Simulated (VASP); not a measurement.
# B15N16 (a cell with a defect): single point with PBE

The system is B15N16 (a cell with a defect).

```
CELL_PARAMETERS angstrom
-3.62411 3.62411 -3.62411
3.62411 3.62411 3.62411
3.62411 -3.62411 -3.62411
ATOMIC_POSITIONS crystal
B 0.08993 0.08622 0.11969
B 0.00598 0.24798 0.75437
B 0.00881 0.49898 0.50020
B 0.99541 0.74732 0.24794
B 0.24867 0.00557 0.75279
B 0.25593 0.51360 0.25992
B 0.24815 0.75042 0.00039
B 0.49984 0.00755 0.49897
B 0.51630 0.25491 0.25960
B 0.49347 0.49279 0.99016
B 0.49291 0.74133 0.73868
B 0.74996 0.99540 0.24888
B 0.75197 0.24742 0.00032
B 0.73913 0.49185 0.73749
B 0.75247 0.75184 0.50572
N 0.97539 0.97344 0.23836
N 0.00957 0.25812 0.01727
N 0.00347 0.49980 0.75177
N 0.99925 0.75105 0.50403
N 0.25966 0.00811 0.01709
N 0.24654 0.24649 0.77201
N 0.24788 0.51783 0.49459
N 0.24874 0.75476 0.24802
N 0.50109 0.00416 0.75208
N 0.51553 0.24480 0.49079
N 0.50419 0.50289 0.25023
N 0.49359 0.74535 0.99470
N 0.75247 0.99879 0.50452
N 0.75746 0.24825 0.24832
N 0.74553 0.49251 0.99418
N 0.72362 0.72321 0.72500
```

```yaml
Program: VASP 6.6.1
Task: single point
Functional: PBE
Potentials_or_basis: VASP PAW PBE potentials, release 64 (B, N)
Cutoff: 520 eV
k_mesh: 1 × 1 × 1
Occupations: fermi-dirac, width 0.01 eV
Spin: collinear spin
Fixed_moment: 1 μB
```

```yaml
Largest_force: 3.107 eV/Å
Net_moment: 1.00 μB per cell
Site_moments: B +0.00, -0.01, -0.00 (each value once); N +0.10, +0.03, +0.01, +0.02, +0.04, +0.19, +0.05, +0.00, +0.07, +0.23 (each value once) μB
Valence_electrons_inside_the_program's_atomic_spheres: B 2.04, 2.06, 2.08, 2.12, 2.09, 2.13, 2.10 (each value once); N 4.07, 3.99, 3.98, 4.01, 4.05, 4.02, 3.96 (each value once)
```

Forces in eV/Å, atoms in the order of the input:
```
B   -2.019 -0.516  2.305
B   -0.022  0.056  0.015
B    0.076  0.053 -0.094
B    0.034  0.060 -0.047
B   -0.063  0.085  0.013
B    0.147 -0.087 -0.325
B   -0.029 -0.058 -0.130
B    0.089  0.093 -0.078
B    0.326 -0.160 -0.125
B    0.065  0.014 -0.068
B    0.156  0.000  0.029
B    0.072  0.046 -0.040
B    0.143 -0.070  0.008
B   -0.050 -0.038 -0.121
B    0.009  0.046 -0.012
N   -0.130  0.245  0.129
N   -0.116 -0.198 -0.221
N    0.042  0.056 -0.176
N    0.072  0.071  0.046
N    0.093 -0.152  0.117
N    0.054  0.038 -0.047
N    0.482  0.143 -0.088
N    0.000 -0.021 -0.087
N    0.145  0.091 -0.049
N    0.067  0.161 -0.501
N    0.078 -0.092 -0.070
N    0.099  0.024 -0.090
N   -0.042  0.065 -0.117
N    0.093 -0.032 -0.005
N    0.082  0.031 -0.114
N    0.049  0.046 -0.055
```

Wall time 57 s on 1 thread of AMD EPYC 9R45 96-Core Processor (Zen 5), on a shared host, peak memory 0.35 GiB.

Caveat: the k points lie up to 1.23 Å⁻¹ apart; the cell carries a net charge on a neutralising background, which shifts energy and pressure; the total moment is fixed, so each spin has its own Fermi level.
